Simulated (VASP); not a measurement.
Write the native input for VASP 6.6.1 that does the following.

```yaml
Task: single point
Functional: PBE
Potentials_or_basis: VASP PAW PBE potentials, release 64 (Ba_sv, Os)
Cutoff: 600 eV
k_mesh: 8 × 8 × 8
Occupations: gaussian, width 0.05 eV
Spin: no spin polarisation
Dipole_correction: no
Further_INCAR_settings: ALGO = Normal; EDIFF = 1e-06; NBANDS = 16
```

The structure of BaOs lies in POSCAR:

```
BaOs
1.0
    3.9168565009      0.0000000000      0.0000000000
    0.0000000000      3.9168565009      0.0000000000
    0.0000000000      0.0000000000      3.9168565009
Ba Os
1 1
Direct
    0.0000000000      0.0000000000      0.0000000000
    0.5000000000      0.5000000000      0.5000000000
```

One way to write it, as run:

INCAR

```
ALGO = Normal ; EDIFF = 1E-6
ENCUT = 600 ; GGA = PE
GGA_COMPAT = F ; ISIF = 2
ISMEAR = 0 ; LASPH = T
LCHARG = F ; LREAL = F
LWAVE = F ; NBANDS = 16
NELM = 120 ; PREC = Accurate
SIGMA = 0.05
```

KPOINTS

```
k-points
0
Gamma
  8 8 8
```

Potentials or basis: VASP PAW PBE potentials, release 64 (Ba_sv, Os).

Launch:

```console
$ cat potpaw_PBE.64/Ba_sv/POTCAR potpaw_PBE.64/Os/POTCAR > POTCAR
$ mpirun -np 1 vasp_std > vasp.out
```

Results of the run:

```json
{"Pressure": "-4.3 GPa", "Band gap on the k mesh": "zero (bands 9 and 10 overlap by 1.01 eV)"}
```

Caveat: the cell stands under tension; spin-orbit coupling is left out, which moves the levels of the heavy elements.

Wall time 22 s on 1 thread of Intel Xeon 8481C (shared host), peak memory 0.2 GiB.
